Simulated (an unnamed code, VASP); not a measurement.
# Two plane-wave programs on Sb

```xyz
1
Lattice="0.0000 2.3967 2.3967 2.3967 0.0000 2.3967 2.3967 2.3967 0.0000" Properties=species:S:1:pos:R:3 pbc="T T T"
Sb    0.0000    0.0000    0.0000
```

Alike in both runs: functional PBE; k mesh 6 × 6 × 6; occupations gaussian, width 0.1 eV; no spin polarisation.

The unnamed code relaxed the structure, and its values are those at the end. VASP's run is a single point on that final structure, the one shown.

```csv
,VASP,unnamed code
version,VASP 6.6.1,unnamed code
potentials or method,"VASP PAW PBE potentials, release 64 (Sb), cutoff 500 eV","scalar-relativistic, plane waves, PAW"
valence electrons in the cell,5,15
```

```tsv
	VASP	unnamed code	unnamed code less VASP
gap on the k mesh at the Fermi level (eV)	none	none	-
pressure (GPa)	-0.2	0.0	+0.14
```

A gap of «none» marks a metal or a gap that the smearing closes. VASP's potentials hold 5 valence electrons a cell and the unnamed code's 15, so a difference there can come from the potentials and not from the codes.

The k mesh is coarse, so the values compare programs but aren't converged. Neither program's run includes spin-orbit coupling.

Cost of the runs:

- unnamed code: 4.3 s of wall time on 2 threads of an Arm Neoverse V2, started by `dft run input.yaml --threads 2 --pin off --max-ram 5120MiB --backend cpu --events-out ev --progress --plain --runs-dir out`.

Each run was timed once on a shared host, so it is rough. The unnamed code's time covers its whole relaxation, of 10 steps. The unnamed code was a development build.
